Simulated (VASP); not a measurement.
Here is a VASP 6.6.1 calculation.

Contents of INCAR:

```
ALGO = Normal ; DIPOL = 0.5 0.5 0.333
EDIFF = 1E-6 ; ENCUT = 400
GGA = PE ; GGA_COMPAT = F
IDIPOL = 3 ; ISIF = 2
ISMEAR = 0 ; ISPIN = 2
IVDW = 12 ; LASPH = T
LCHARG = F ; LDIPOL = T
LORBIT = 11 ; LREAL = F
LWAVE = F ; MAGMOM = 0 0 0 0 1
NBANDS = 24 ; NELM = 200
NELMDL = -8 ; PREC = Accurate
SIGMA = 0.05
```

Contents of KPOINTS:

```
k-points
0
Gamma
  9 9 1
```

File POSCAR:

```
Si4Cl
1.0
    3.8333442603      0.0000000000      0.0000000000
   -1.9166721302      3.3197735109      0.0000000000
    0.0000000000      0.0000000000     21.0083834853
Si Cl
4 1
Direct
    0.3333333333      0.6666666667      0.1904001801
    0.0000000000      0.0000000000      0.2276461739
    0.0000000000      0.0000000000      0.3452231042
    0.6666666667      0.3333333333      0.3764394101
    0.8333333333      1.0000000000      0.5239995497
```

Potentials or basis: VASP PAW PBE potentials, release 64 (Si, Cl).

The run is started by

```bash
$ cat potpaw_PBE.64/Si/POTCAR potpaw_PBE.64/Cl/POTCAR > POTCAR
$ mpirun -np 1 vasp_std > vasp.out
```

**Question.** Estimate the band gap on the k mesh.

**Answer.** Zero (filled and empty bands overlap).

**Question.** What does it give for the dispersion energy per atom?

**Answer.** -0.238 eV.

**Question.** Estimate the site moments.

**Answer.** Si +0.12, +0.00, +0.02, -0.01; Cl +0.47 μB.

Forces in eV/Å, atoms in the order of the input:
```
Si   0.008 -0.002  0.465
Si   0.015 -0.002 -0.260
Si  -0.015  0.011 -0.017
Si   0.156 -0.094  0.644
Cl  -0.165  0.088 -0.831
```

Timing: the PBE+D3(BJ) single point behind this (5 atoms in its input) needed 32 min (wall time) on one MPI rank of Intel Xeon 8259CL. The host was shared with other jobs.
